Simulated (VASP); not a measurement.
Here is a VASP 6.6.1 calculation.

The input INCAR:

```
SYSTEM = Cd3Te2Se
ALGO = Normal
EDIFF = 1E-7
ENCUT = 520
GGA = PE
ISIF = 2
ISMEAR = 0
LASPH = .True.
LCHARG = .True.
LELF = .True.
LREAL = .False.
LVHAR = .True.
LWAVE = .False.
NBANDS = 36
NELM = 100
PREC = Accurate
SIGMA = 0.1
```

File KPOINTS:

```
k-points
0
Gamma
  6 6 6
  0 0 0
```

Contents of POSCAR:

```
Cd3Te2Se
1.0
   -2.2918493275      2.2918493275      9.6949646310
    2.2918493275     -2.2918493275      9.6949646310
    2.2918493275      2.2918493275     -9.6949646310
Cd Te Se
3 2 1
Direct
    0.0000000000      0.0000000000      0.0000000000
    0.3255767872      0.3255767872      0.0000000000
    0.6744232128      0.6744232128      0.0000000000
    0.4126646320      0.9126646320      0.5000000000
    0.0873353680      0.5873353680      0.5000000000
    0.7500000000      0.2500000000      0.5000000000
```

Potentials or basis: VASP PAW PBE potentials, release 64 (Cd, Te, Se).

Command:

```console
$ cat potpaw_PBE.64/Cd/POTCAR potpaw_PBE.64/Te/POTCAR potpaw_PBE.64/Se/POTCAR > POTCAR
$ mpirun -np 1 vasp_std > vasp.out
```

(1) What does it give for the largest force?

(2) Estimate the pressure.

(3) What does it give for the band gap on the k mesh?

Answers

(1) 0.009 eV/Å.

(2) 0.2 GPa.

(3) 0.45 eV.

Caveat: semilocal functionals underestimate gaps, and a narrow one can read as zero; spin-orbit coupling is left out, which moves the levels of the heavy elements.

Run time: the PBE single point behind this (6 atoms in its input) took 25 min on one MPI rank of AMD EPYC 7R43 (Zen 3). The host was shared with other jobs, which can slow a run.
